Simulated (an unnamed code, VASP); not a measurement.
**AlSi16: VASP beside the unnamed code**

```
CELL_PARAMETERS angstrom
0.00000 5.43000 5.43000
5.43000 0.00000 5.43000
5.43000 5.43000 0.00000
ATOMIC_POSITIONS crystal
Si 0.00142 0.99606 0.00114
Si 0.12350 0.12655 0.12340
Si 0.98720 0.00408 0.50453
Si 0.12367 0.12638 0.62632
Si 0.00134 0.50137 0.00105
Si 0.12491 0.62482 0.12528
Si 0.00115 0.50119 0.49656
Si 0.12371 0.62376 0.62624
Si 0.50509 0.00500 0.98473
Si 0.62659 0.12658 0.12339
Si 0.50430 0.00424 0.50472
Si 0.62555 0.12600 0.62333
Si 0.49615 0.50141 0.00110
Si 0.62651 0.62355 0.12342
Si 0.50396 0.48770 0.50433
Si 0.62634 0.62373 0.62628
Al 0.37600 0.87674 0.37197
```

Alike in both runs: functional PBE; k mesh 2 × 2 × 2; occupations fermi-dirac, width 0.05 eV; collinear spin.

The unnamed code relaxed the structure, and its values are those at the end. VASP's run is a single point on that final structure, the one shown.

|  | VASP | unnamed code |
| --- | --- | --- |
| version | VASP 6.6.1 | unnamed code |
| potentials or method | VASP PAW PBE potentials, release 64 (Si, Al) | scalar-relativistic, plane waves, PAW |
| plane-wave cutoff (eV) | 520 | 420 |
| valence electrons in the cell | 67 | 67 |

|  | VASP | unnamed code | unnamed code less VASP |
| --- | --- | --- | --- |
| rms of the force components (eV/Å) | 0.015 | 0.015 | -0.0006 |
| net moment per atom (μB) | 0.00 | 0.00 | 0.000 |

The functional is the same, so the differences come from potentials, cutoffs and numerics. The unnamed code's warnings: seeded moment not kept.

The k mesh is coarse, so the values compare programs but aren't converged.

How long it took:

- unnamed code: 42 s of wall time on 1 thread of an Arm Neoverse V2, started by `dft run input.yaml --threads 1 --pin off --max-ram 3072MiB --backend cpu --events-out ev --progress --plain --runs-dir out`.

Each time is that of a single run on a host shared with other jobs, which can slow it. The unnamed code's time covers its whole relaxation, of 4 steps. The unnamed code was a development build. These times show the scale of the cost.
